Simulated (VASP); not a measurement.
Crystal: Ta2Al5.

```
Ta Al
1.0
     4.32345    0.00000    0.00000
    -2.16172    3.74422    0.00000
     0.00000    0.00000    7.72059
Ta Al
2 5
Direct
  0.33333 0.66667 0.00000
  0.66667 0.33333 0.00000
  0.33333 0.66667 0.62819
  0.33333 0.66667 0.37181
  0.66667 0.33333 0.37181
  0.66667 0.33333 0.62819
  0.00000 0.00000 0.50000
```

The cell was generated, and may not be a known phase.

```yaml
Program: VASP 6.6.1
Task: relaxation of cell and atoms
Functional: PBE
Potentials_or_basis: VASP PAW PBE potentials, release 64 (Ta_pv, Al)
Cutoff: 500 eV
k_mesh: 4 × 4 × 2
Occupations: gaussian, width 0.2 eV
Spin: no spin polarisation
```

At the start: pressure 26.8 GPa; volume 17.85 Å³/atom.

Question: How do energy, volume and symmetry change on relaxing?

Answer: Over 9 steps the energy falls by 864.6 meV/atom and the volume is 20.84 Å³/atom (+16.7 %); space group P6/mmm (No. 191, to 0.1 Å) before and after.

Step by step:
| step | energy change (eV) | largest force (eV/Å) | pressure (GPa) | volume (Å³) |
| --- | --- | --- | --- | --- |
| 1 | 0.0000 | 9.7560 | 26.76 | 124.98 |
| 2 | -4.1899 | 0.1306 | -10.09 | 186.68 |
| 3 | -5.8113 | 0.4678 | -3.95 | 154.91 |
| 4 | -5.8454 | 0.4630 | -3.31 | 153.74 |
| 5 | -5.8352 | 0.9344 | -1.15 | 149.00 |
| 6 | -5.8583 | 0.6590 | -2.35 | 151.53 |
| 7 | -6.0392 | 0.3067 | -0.03 | 146.13 |
| 8 | -6.0422 | 0.2386 | 0.36 | 145.40 |
| 9 | -6.0521 | 0.0582 | 0.14 | 145.90 |

Final structure:
```
Ta Al
1.0
     4.54737    0.00000    0.00000
    -2.27369    3.93814    0.00000
     0.00000    0.00000    8.14724
Ta Al
2 5
Cartesian
  0.0000 2.6254 0.0000
  2.2737 1.3127 0.0000
  0.0000 2.6254 5.4418
  0.0000 2.6254 2.7054
  2.2737 1.3127 2.7054
  2.2737 1.3127 5.4418
  0.0000 0.0000 4.0736
```

Caveat: the k points lie up to 0.40 Å⁻¹ apart in the final cell, too coarse for converged energies and pressures of a metal; the volume moved by over 15 % at a fixed basis, so the end points are rough; the relaxation stopped at a loose force limit of 0.08 eV/Å, so its end isn't a converged minimum.

The PBE cell relaxation behind this (7 atoms in its input) took 3.7 min of wall time on one MPI rank of Intel Xeon 8481C. Command: `mpirun -np 1 vasp_std > vasp.out`. The host was shared with other jobs.
